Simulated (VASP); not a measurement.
# Sr (I4/mmm) in VASP: notebook

Sr is run at these levels: LDA; tasks: single point.

Program: VASP 6.6.1. These are calculated values, not measurements. Logs are shortened: lines on timing, memory, paths and dates and some standing lists are left out, and cuts for length are marked.

**1. The cell of the first run**

Symmetry: I4/mmm, No. 139, tetragonal system. The conventional cell has a = 4.995 Å, b = 4.995 Å, c = 4.705 Å, α = 90.00°, β = 90.00°, γ = 90.00°. Within 5.6 Å of Sr (site symmetry 4/mmm) lie 14 Sr at 4.24 to 5.00 Å.

**2. Single point, LDA (strain +0.030 along x and y, -0.030 along z)**

File INCAR:

```
ALGO = Fast ; EDIFF = 1E-6
ENCUT = 520 ; GGA = CA
ISIF = 2 ; ISMEAR = 0
LASPH = True ; LCHARG = False
LREAL = False ; LWAVE = False
NBANDS = 11 ; NELM = 100
PREC = Accurate ; SIGMA = 0.15
```

File KPOINTS:

```
k-points
0
Gamma
  14 14 14
```

File POSCAR:

```
Sr
1.0
   -2.4977500000      2.4977500000      2.3522500000
    2.4977500000     -2.4977500000      2.3522500000
    2.4977500000      2.4977500000     -2.3522500000
Sr
1
Direct
    0.0000000000      0.0000000000      0.0000000000
```

Potentials or basis: VASP PAW LDA potentials, release 64 (Sr_sv).

Command:

```sh
> cat potpaw_LDA.64/Sr_sv/POTCAR > POTCAR
> mpirun -np 1 vasp_std > vasp.out
```

OUTCAR:

```text
EDIFF = 1E-6
   ENCUT = 520
   GGA = CA
   ISIF = 2
   ISMEAR = 0
   LASPH = True
   LREAL = False
   NELM = 100
   PREC = Accurate

 ion  position               nearest neighbor table
   1  0.000  0.000  0.000-

  LATTYP: Found a body centered tetragonal cell.
 ALAT       =     4.9955000000
 C/A-ratio  =     0.9417475728

  Lattice vectors:

 A1 = (  -2.4977500000,   2.4977500000,   2.3522500000)
 A2 = (   2.4977500000,  -2.4977500000,   2.3522500000)
 A3 = (   2.4977500000,   2.4977500000,  -2.3522500000)

Analysis of symmetry for initial positions (statically):
=====================================================================
 Subroutine PRICEL returns:
 Original cell was already a primitive cell.

 Routine SETGRP: Setting up the symmetry group for a
 body centered tetragonal supercell.

 Subroutine GETGRP returns: Found 16 space group operations
 (whereof 16 operations were pure point group operations)
 out of a pool of 16 trial point group operations.

The static configuration has the point symmetry D_4h.

Analysis of symmetry for dynamics (positions and initial velocities):
=====================================================================
 Subroutine PRICEL returns:
 Original cell was already a primitive cell.

 Routine SETGRP: Setting up the symmetry group for a
 body centered tetragonal supercell.

 Subroutine GETGRP returns: Found 16 space group operations
 (whereof 16 operations were pure point group operations)
 out of a pool of 16 trial point group operations.

The dynamic configuration has the point symmetry D_4h.

 Subroutine INISYM returns: Found 16 space group operations
 (whereof 16 operations are pure point group operations),
 and found     1 'primitive' translations

----------------------------------------------------------------------------------------

                                     Primitive cell

  volume of cell :      58.7004

  direct lattice vectors                    reciprocal lattice vectors
    -2.497750000  2.497750000  2.352250000     0.000000000  0.200180162  0.212562440
     2.497750000 -2.497750000  2.352250000     0.200180162  0.000000000  0.212562440
     2.497750000  2.497750000 -2.352250000     0.200180162  0.200180162  0.000000000

  length of vectors
     4.243888569  4.243888569  4.243888569     0.291984397  0.291984397  0.283097500

  position of ions in fractional coordinates (direct lattice)
     0.000000000  0.000000000  0.000000000

  ion indices of the primitive-cell ions
   primitive index   ion index
                 1           1

----------------------------------------------------------------------------------------

 KPOINTS: k-points

Automatic generation of k-mesh.
 Grid dimensions read from file:
 generate k-points for:   14   14   14

 Generating k-lattice:

  Cartesian coordinates                     Fractional coordinates (reciprocal lattice)
     0.000000000  0.014298583  0.015183031     0.071428571  0.000000000  0.000000000
     0.014298583  0.000000000  0.015183031     0.000000000  0.071428571  0.000000000
     0.014298583  0.014298583  0.000000000     0.000000000  0.000000000  0.071428571

  Length of vectors
     0.020856028  0.020856028  0.020221250

  Shift w.r.t. Gamma in fractional coordinates (k-lattice)
     0.000000000  0.000000000  0.000000000

 Subroutine IBZKPT returns following result:
 ===========================================

 Found    244 irreducible k-points:

 Following reciprocal coordinates:
            Coordinates               Weight
  0.000000  0.000000  0.000000      1.000000
  0.071429  0.000000  0.000000      8.000000
  0.142857  0.000000 -0.000000      8.000000
  0.214286  0.000000 -0.000000      8.000000
  0.285714  0.000000 -0.000000      8.000000
  0.357143  0.000000  0.000000      8.000000
[... 16 lines left out ...]
  0.214286  0.142857 -0.000000     16.000000
  0.285714  0.142857 -0.000000     16.000000
 [... further k-points ...]
   k-points           NKPTS =    244   k-points in BZ     NKDIM =    244   number of bands    NBANDS=     11
   number of dos      NEDOS =    301   number of ions     NIONS =      1
   total plane-waves  NPLWV =  32768
   dimension x,y,z NGX =    32 NGY =   32 NGZ =   32
   dimension x,y,z NGXF=    64 NGYF=   64 NGZF=   64
   ions per type =               1
   NGX,Y,Z   is equivalent  to a cutoff of  12.54, 12.54, 12.54 a.u.
   NGXF,Y,Z  is equivalent  to a cutoff of  25.07, 25.07, 25.07 a.u.
 SYSTEM =  unknown system
   PREC   = accura    normal or accurate (medium, high low for compatibility)
   ISTART =      0    job   : 0-new  1-cont  2-samecut
   ICHARG =      2    charge: 1-file 2-atom 10-const
   ISPIN  =      1    spin polarized calculation?
   LNONCOLLINEAR =      F non collinear calculations
   LSORBIT =      F    spin-orbit coupling
   LASPH  =      T    aspherical Exc in radial PAW
   ENCUT  =  520.0 eV  38.22 Ry    6.18 a.u.   7.89  7.89  7.89*2*pi/ulx,y,z
   NELM   =    100;   NELMIN=  2; NELMDL= -5     # of ELM steps
   EDIFF  = 0.1E-05   stopping-criterion for ELM
   LREAL  =      F    real-space projection
   EDIFFG = 0.1E-04   stopping-criterion for IOM
   NSW    =      0    number of steps for IOM
   IBRION =     -1    ionic relax: 0-MD 1-quasi-New 2-CG
   NFREE  =      0    steps in history (QN), initial steepest desc. (CG)
   ISIF   =      2    stress and relaxation
   ISYM   =      2    0-nonsym 1-usesym 2-fastsym
   POTIM  = 0.5000    time-step for ionic-motion
   TEBEG  =    0.0;   TEEND  =   0.0 temperature during run
   PSTRESS=    0.0 pullay stress
   NELECT =      10.0000    total number of electrons
   NUPDOWN=      -1.0000    fix difference up-down
   EMIN   =  10.00;   EMAX   =-10.00  energy-range for DOS
   EFERMI =   0.00;   METHOD = LEGACY
   ISMEAR =     0;   SIGMA  =   0.15  broadening in eV -4-tet -1-fermi 0-gaus
   EFERMI_NEDOS =   21; number of points for ismear=-14 and -15
   IALGO  =     68    algorithm
   IMIX   =      4    mixing-type and parameters
     AMIX     =   0.40;   BMIX     =  1.00
     AMIX_MAG =   1.60;   BMIX_MAG =  1.00
  volume/ion in A,a.u.               =      58.70       396.13
  Fermi-wavevector in a.u.,A,eV,Ry     =   0.907530  1.714983 11.205906  0.823611
  Thomas-Fermi vector in A             =   2.031348
   LORBIT       =      0    0 simple, 1 ext, 2 COOP (PROOUT), +10 PAW based schemes
   GGA     = CA    functional components
   LHFCALC =     F    Hartree Fock is set to
   AEXX    =    0.0000 exact exchange contribution
   IVDW    =     0    specifies the selected vdW correction
   LEPSILON=     F    determine dielectric tensor
   LRPA    =     F    only Hartree local field effects (RPA)
 non-spin polarized calculation
 RMM-DIIS sequential band-by-band and
 Gauss-broadening in eV      SIGMA  =   0.15
  energy-cutoff  :      520.00
  volume of cell :       58.70
 maximum number of plane-waves:      1612
   NGX = 15   NGY = 15   NGZ = 15

 number of electron      10.0000000 magnetization

 Free energy of the ion-electron system (eV)
  ---------------------------------------------------
  ext. energy  EPLUGINS =         0.00000000
  ---------------------------------------------------
  free energy    TOTEN  =        -1.82415393 eV

  energy without entropy =       -1.80980513  energy(sigma->0) =       -1.81697953

 E-fermi :   1.2214     XC(G=0):  -7.3551

 val. band max:        1.2211441740   @ k =  -0.3571  -0.4286   0.2857
 cond. band min:       1.2216883768   @ k =   0.5000   0.5000   0.3571
 fundamental gap:      0.0005442028
 Fermi energy:         1.2214267630

 k-point     1 :       0.0000    0.0000    0.0000
  band No.  band energies     occupation
      1     -35.3852      2.00000
      2     -17.3780      2.00000
      3     -17.3748      2.00000
      4     -17.3748      2.00000
      5      -2.3492      2.00000
      6       3.1743      0.00000
      7       3.5072      0.00000
      8       3.5072      0.00000
      9       4.4077      0.00000
     10       4.8693      0.00000
     11       8.9437      0.00000

 k-point     2 :       0.0714    0.0000    0.0000
  band No.  band energies     occupation
      1     -35.3847      2.00000
      2     -17.3850      2.00000
      3     -17.3777      2.00000
      4     -17.3762      2.00000
      5      -2.2648      2.00000
      6       3.1678      0.00000
      7       3.4541      0.00000
      8       3.5152      0.00000
      9       4.3921      0.00000
     10       4.7828      0.00000
     11       9.1138      0.00000

 k-point     3 :       0.1429    0.0000   -0.0000
  band No.  band energies     occupation
      1     -35.3830      2.00000
      2     -17.4076      2.00000
      3     -17.3856      2.00000
      4     -17.3769      2.00000
      5      -2.0171      2.00000
      6       3.0424      0.00000
      7       3.2377      0.00000
      8       3.6756      0.00000
      9       4.3858      0.00000
     10       4.6629      0.00000
     11       9.3134      0.00000

 k-point     4 :       0.2143    0.0000   -0.0000
  band No.  band energies     occupation
      1     -35.3807      2.00000
      2     -17.4402      2.00000
      3     -17.3969      2.00000
      4     -17.3777      2.00000
      5      -1.6228      2.00000
      6       2.8150      0.00000
      7       2.8469      0.00000
      8       4.0326      0.00000
      9       4.4647      0.00000
     10       4.6346      0.00000
     11       8.8834      0.00000

 k-point     5 :       0.2857    0.0000   -0.0000
  band No.  band energies     occupation
      1     -35.3780      2.00000
      2     -17.4759      2.00000
      3     -17.4095      2.00000
      4     -17.3785      2.00000
      5      -1.1130      2.00000
      6       2.4013      0.00000
      7       2.5808      0.00000
      8       4.5385      0.00000
      9       4.5633      0.00000
     10       4.7298      0.00000
     11       8.0270      0.00000
[... 211 lines left out ...]
 k-point    21 :      -0.0714    0.0714    0.0000
  band No.  band energies     occupation
      1     -35.3847      2.00000
      2     -17.3831      2.00000
      3     -17.3804      2.00000
      4     -17.3746      2.00000
      5      -2.2701      2.00000
      6       3.1400      0.00000
      7       3.4477      0.00000
      8       3.5839      0.00000
      9       4.3087      0.00000
     10       4.8528      0.00000
     11       9.0516      0.00000

 k-point    22 :       0.1429    0.1429   -0.0000
  band No.  band energies     occupation
      1     -35.3793      2.00000
      2     -17.4563      2.00000
      3     -17.3968      2.00000
      4     -17.3868      2.00000
      5      -1.3755      2.00000
      6       2.6800      0.00000
      7       2.6846      0.00000
      8       4.2040      0.00000
      9       4.3074      0.00000
     10       4.8579      0.00000
     11       8.7559      0.00000

 k-point    23 :       0.2143    0.1429   -0.0000
  band No.  band energies     occupation
      1     -35.3770      2.00000
      2     -17.4842      2.00000
      3     -17.4105      2.00000
      4     -17.3894      2.00000
      5      -0.8698      2.00000
      6       2.3032      0.00000
      7       2.4663      0.00000
      8       4.3060      0.00000
      9       4.6711      0.00000
     10       5.0714      0.00000
     11       7.7011      0.00000

 k-point    24 :       0.2857    0.1429   -0.0000
  band No.  band energies     occupation
      1     -35.3749      2.00000
      2     -17.5075      2.00000
      3     -17.4251      2.00000
      4     -17.3904      2.00000
      5      -0.2997      2.00000
      6       1.9303      0.00000
      7       2.2946      0.00000
      8       4.3626      0.00000
      9       5.1906      0.00000
     10       5.2198      0.00000
     11       6.8537      0.00000

 [... further k-points ...]

------------------------ aborting loop because EDIFF is reached ----------------------------------------

  FORCE on cell =-STRESS in cart. coord.  units (eV):
  Direction    XX          YY          ZZ          XY          YZ          ZX
  --------------------------------------------------------------------------------------
  -------------------------------------------------------------------------------------
  Total       -0.7402028     -0.7402028     -0.6968788      0.0000000      0.0000000      0.0000000
  in kB      -20.2031869    -20.2031869    -19.0206981      0.0000000      0.0000000      0.0000000
  external PRESSURE =     -19.8090240 kB  Pullay stress =       0.0000000 kB

 VOLUME and BASIS-vectors are now :
 -----------------------------------------------------------------------------
  energy-cutoff  :      520.00
  volume of cell :       58.70
      direct lattice vectors                 reciprocal lattice vectors
    -2.497750000  2.497750000  2.352250000     0.000000000  0.200180162  0.212562440
     2.497750000 -2.497750000  2.352250000     0.200180162  0.000000000  0.212562440
     2.497750000  2.497750000 -2.352250000     0.200180162  0.200180162  0.000000000

 POSITION                                       TOTAL-FORCE (eV/Angst)
 -----------------------------------------------------------------------------------
      0.00000      0.00000      0.00000        -0.000000     -0.000000     -0.000000
 -----------------------------------------------------------------------------------
    total drift:                               -0.000000      0.000000     -0.000000

  FREE ENERGIE OF THE ION-ELECTRON SYSTEM (eV)
  ---------------------------------------------------
  free  energy   TOTEN  =        -1.8241539329 eV

  energy  without entropy=       -1.8098051282  energy(sigma->0) =       -1.81697953
```

Wall time 79 s (1 thread of Intel Xeon Platinum 8488C (Sapphire Rapids), shared host); peak memory 0.27 GiB.

Results:

```yaml
Free_energy: -1.8242 eV
Pressure: -2.0 GPa
Band_gap_on_the_k_mesh: zero (bands 5 and 6 overlap by 0.27 eV)
```

Stress tensor (GPa, compression positive):
```
-2.02  0.00  0.00
 0.00 -2.02  0.00
 0.00  0.00 -1.90
```

Caveat: the cell differs from its parent crystal (strain +0.030 along x and y, -0.030 along z).

**3. Single point, LDA (strain +0.030 along x and y, -0.015 along z)**

File INCAR:

```
SYSTEM = Sr
PREC = Accurate ; ENCUT = 520
EDIFF = 1E-7 ; ISMEAR = 0
SIGMA = 0.15 ; LREAL = .FALSE.
LASPH = .TRUE. ; NELM = 100
ALGO = Fast ; ISIF = 2
LWAVE = .FALSE. ; LCHARG = .FALSE.
NBANDS = 11
```

File KPOINTS:

```
regular mesh
0
G
  14 14 14
  0 0 0
```

File POSCAR:

```
Sr
1.0
   -2.4977500000      2.4977500000      2.3886250000
    2.4977500000     -2.4977500000      2.3886250000
    2.4977500000      2.4977500000     -2.3886250000
Sr
1
Direct
    0.0000000000      0.0000000000      0.0000000000
```

Potentials or basis: VASP PAW LDA potentials, release 64 (Sr_sv).

Command:

```sh
> cat potpaw_LDA.64/Sr_sv/POTCAR > POTCAR
> mpirun -np 1 vasp_std > vasp.out
```

Wall time 2 min (1 thread of Intel Xeon Platinum 8488C (Sapphire Rapids), shared host); peak memory 0.27 GiB.

It converged, with:

```
Free energy            : -1.8130 eV
Pressure               : -2.1 GPa
Band gap on the k mesh : zero (bands 5 and 6 overlap by 0.26 eV)
```

Levels at points of the mesh, in eV from the Fermi level:
| k point | band 3 | band 4 | band 5 | band 6 | band 7 | band 8 |
| --- | --- | --- | --- | --- | --- | --- |
| (0.00, 0.00, 0.00) | -18.63 | -18.63 | -3.55 | 1.98 | 2.23 | 2.23 |
| (0.50, 0.00, 0.00) | -18.69 | -18.64 | -0.99 | 0.21 | 1.02 | 3.21 |
| (0.50, 0.50, 0.00) | -18.68 | -18.63 | -1.09 | 0.09 | 1.29 | 2.98 |
| (0.50, 0.50, 0.50) | -18.75 | -18.74 | -0.11 | -0.04 | 3.11 | 3.11 |

Caveat: the cell differs from its parent crystal (strain +0.030 along x and y, -0.015 along z).
